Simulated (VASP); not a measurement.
A run of VASP 6.6.1 is set up as follows.

File INCAR:

```
SYSTEM = YN
  ALGO = Normal
  EDIFF = 1E-7
  ENCUT = 520
  GGA = PE
  ISIF = 2
  ISMEAR = -1
  LASPH = .TRUE.
  LCHARG = .FALSE.
  LREAL = .FALSE.
  LWAVE = .FALSE.
  NBANDS = 15
  NELM = 100
  PREC = Accurate
  SIGMA = 0.02
```

File KPOINTS:

```
k-points
0
G
  10 10 10
  0 0 0
```

Contents of POSCAR:

```
YN
1.0
    0.0000000000      2.4480481424      2.5895453251
    2.4480481424      0.0000000000      2.5895453251
    2.4480481424      2.4480481424      0.0000000000
Y N
1 1
Direct
    0.0000000000      0.0000000000      0.0000000000
    0.5000000000      0.5000000000      0.5000000000
```

Potentials or basis: VASP PAW PBE potentials, release 64 (Y_sv, N).

Command:

```sh
$ cat potpaw_PBE.64/Y_sv/POTCAR potpaw_PBE.64/N/POTCAR > POTCAR
$ mpirun -np 1 vasp_std > vasp.out
```

(1) Estimate the pressure.

(2) Estimate the band gap on the k mesh.

Answers

(1) -6.4 GPa.

(2) 0.19 eV (least direct gap 0.64 eV).

Caveat: the cell differs from its parent crystal (uniaxial z strain +5.8%); the cell stands under tension.

Cost: the PBE single point behind this (2 atoms in its input) needed 40 s (wall time) on one MPI rank of AMD EPYC 9R45 (Zen 5). The host was shared with other jobs.
